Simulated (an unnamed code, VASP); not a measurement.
**Al3GaN4 in VASP and in the unnamed code**

Contents of POSCAR:

```
Al3GaN4
1.0
    4.0491383092      0.0000000000      0.0000000000
    0.0000000000      4.0491383092      0.0000000000
    0.0000000000      0.0000000000      4.0491383092
Al Ga N
3 1 4
Direct
    0.5000000000      0.5000000000      0.0000000000
    0.5000000000      0.0000000000      0.5000000000
    0.0000000000      0.5000000000      0.5000000000
    0.0000000000      0.0000000000      0.0000000000
    0.7444581602      0.7444581602      0.2555418398
    0.7444581602      0.2555418398      0.7444581602
    0.2555418398      0.7444581602      0.7444581602
    0.2555418398      0.2555418398      0.2555418398
```

File INCAR.step1:

```
SYSTEM = Al3GaN4
ALGO     = Normal         ! electronic algorithm
EDIFF    = 1E-4           ! SCF threshold, eV
ENCUT    = 520            ! plane-wave cutoff, eV
GGA      = PE             ! functional
ISMEAR   = 0              ! smearing method
LASPH    = .True.         ! aspherical terms in the spheres
LCHARG   = .False.        ! write CHGCAR
LREAL    = .False.        ! projectors in reciprocal space
LWAVE    = .True.         ! write WAVECAR
NBANDS   = 31             ! bands
NELM     = 100            ! most SCF steps
PREC     = Accurate       ! precision mode
SIGMA    = 0.05           ! smearing width, eV
```

INCAR.step2

```
SYSTEM = Al3GaN4
ALGO     = Normal         ! electronic algorithm
EDIFF    = 1E-7           ! SCF threshold, eV
ENCUT    = 520            ! plane-wave cutoff, eV
ISIF     = 2              ! what is computed and relaxed
ISMEAR   = 0              ! smearing method
ISTART   = 1            
LASPH    = .True.         ! aspherical terms in the spheres
LCHARG   = .False.        ! write CHGCAR
LMIXTAU  = .True.       
LREAL    = .False.        ! projectors in reciprocal space
LWAVE    = .False.        ! write WAVECAR
METAGGA  = R2SCAN         ! meta-GGA
NBANDS   = 31             ! bands
NELM     = 100            ! most SCF steps
PREC     = Accurate       ! precision mode
SIGMA    = 0.05           ! smearing width, eV
```

Contents of KPOINTS:

```
k-points
0
Gamma
  6 6 6
  0 0 0
```

Input for the unnamed code:

```yaml
crystal:
  lattice:
    - [4.0491383092, 0.0, 0.0]
    - [0.0, 4.0491383092, 0.0]
    - [0.0, 0.0, 4.0491383092]
  atoms:
    - { symbol: Al, position: [0.5, 0.5, 0.0] }
    - { symbol: Al, position: [0.5, 0.0, 0.5] }
    - { symbol: Al, position: [0.0, 0.5, 0.5] }
    - { symbol: Ga, position: [0.0, 0.0, 0.0] }
    - { symbol: "N", position: [0.7444581602, 0.7444581602, 0.2555418398] }
    - { symbol: "N", position: [0.7444581602, 0.2555418398, 0.7444581602] }
    - { symbol: "N", position: [0.2555418398, 0.7444581602, 0.7444581602] }
    - { symbol: "N", position: [0.2555418398, 0.2555418398, 0.2555418398] }
basis:
  ecutwfc: 500
kpoints:
  mp_grid: { grid: [6, 6, 6] }
hamiltonian:
  xc: r2scan
scf:
  occupations: { method: gaussian, width: 0.05 }
output:
  forces: true
  stress: true
  eigenvalues: true
```

Change from the starting cell: strain -0.080 along x and y, -0.080 along z, atoms carried along.

Alike in both runs: task single point; functional r2SCAN; k mesh 6 × 6 × 6; occupations gaussian, width 0.05 eV; no spin polarisation.

|  | VASP | unnamed code |
| --- | --- | --- |
| version | VASP 6.6.1 | unnamed code |
| potentials or method | VASP PAW PBE potentials, release 64 (Al, Ga_d, N) | scalar-relativistic, plane waves, PAW |
| plane-wave cutoff (eV) | 520 | 500 |
| valence electrons in the cell | 42 | 42 |

VASP gave:

* gap on the k mesh at the Fermi level (eV): 4.19
* least direct gap on the mesh (eV): 4.22
* pressure (GPa): 85.2
* rms of the force components (eV/Å): 0.114

Q: What did the unnamed code give for the same quantities?

A: gap on the k mesh at the Fermi level (eV): 4.21; least direct gap on the mesh (eV): 4.23; pressure (GPa): 84.1; rms of the force components (eV/Å): 0.086.

VASP's potentials were made for PBE, not for r2SCAN. Atom by atom the forces differ by 0.028 eV/Å (rms over components). Both programs put the cell under a high pressure, so it lies far from rest at this level.

Noted on VASP's run: the cell as given lies far from equilibrium.

How long it took:

|  | VASP | unnamed code |
| --- | --- | --- |
| wall time | not given | 4.9 s |
| run on | 1 core | 2 threads |
| processor | Intel Xeon Platinum 8488C (Sapphire Rapids) | Arm Neoverse V1 |
| launch command | `mpirun -np 1 vasp_std > vasp.out` | `dft run input.yaml --threads 2 --pin off --max-ram 5120MiB --backend cpu --events-out ev --progress --plain --runs-dir out` |

Each run was timed once on a shared host, so it is rough. A time includes anything else that the run computed. The unnamed code was a development build. These times show the scale of the cost.
